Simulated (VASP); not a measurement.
Input of a VASP 6.6.1 run:

The input INCAR:

```
ALGO = Normal
EDIFF = 1E-6
ENCUT = 500
GGA = PS
GGA_COMPAT = False
ISIF = 2
ISMEAR = -1
LASPH = True
LCHARG = True
LELF = True
LREAL = False
LVHAR = True
LWAVE = False
NBANDS = 21
NELM = 120
PREC = Accurate
SIGMA = 0.05
```

Contents of KPOINTS:

```
k-points
0
Gamma
  7 7 4
```

Contents of POSCAR:

```
PbI2
1.0
    4.4620147252      0.0000000000      0.0000000000
   -2.2310073626      3.8642181040      0.0000000000
    0.0000000000      0.0000000000      6.8345722805
Pb I
1 2
Direct
    0.0000000000      0.0000000000      0.0000000000
    0.6666666667      0.3333333333      0.7350000000
    0.3333333333      0.6666666667      0.2650000000
```

Potentials or basis: VASP PAW PBE potentials, release 64 (Pb_d, I).

The run is started by

```bash
$ cat potpaw_PBE.64/Pb_d/POTCAR potpaw_PBE.64/I/POTCAR > POTCAR
$ mpirun -np 1 vasp_std > vasp.out
```

Q: Estimate the band gap on the k mesh.

A: 2.04 eV, direct.

Q: Predict the pressure.

A: 2.0 GPa.

Q: Estimate the largest force.

A: 0.348 eV/Å.

Stress tensor (GPa, compression positive):
```
1.97 0.00 0.00
0.00 1.97 0.00
0.00 0.00 2.12
```

Caveat: the PAW data sets were made with another functional, which shifts forces and pressure a little; spin-orbit coupling is left out, which moves the levels of the heavy elements; this functional lacks dispersion, which binds the layers, so the pressure and a relaxed spacing across them are unreliable. A k mesh can miss the band edges.

Cost: the PBEsol single point behind this (3 atoms in its input) took 55 s of wall time on one MPI rank of Intel Xeon Platinum 8488C (Sapphire Rapids). The host was shared with other jobs, which can slow a run.
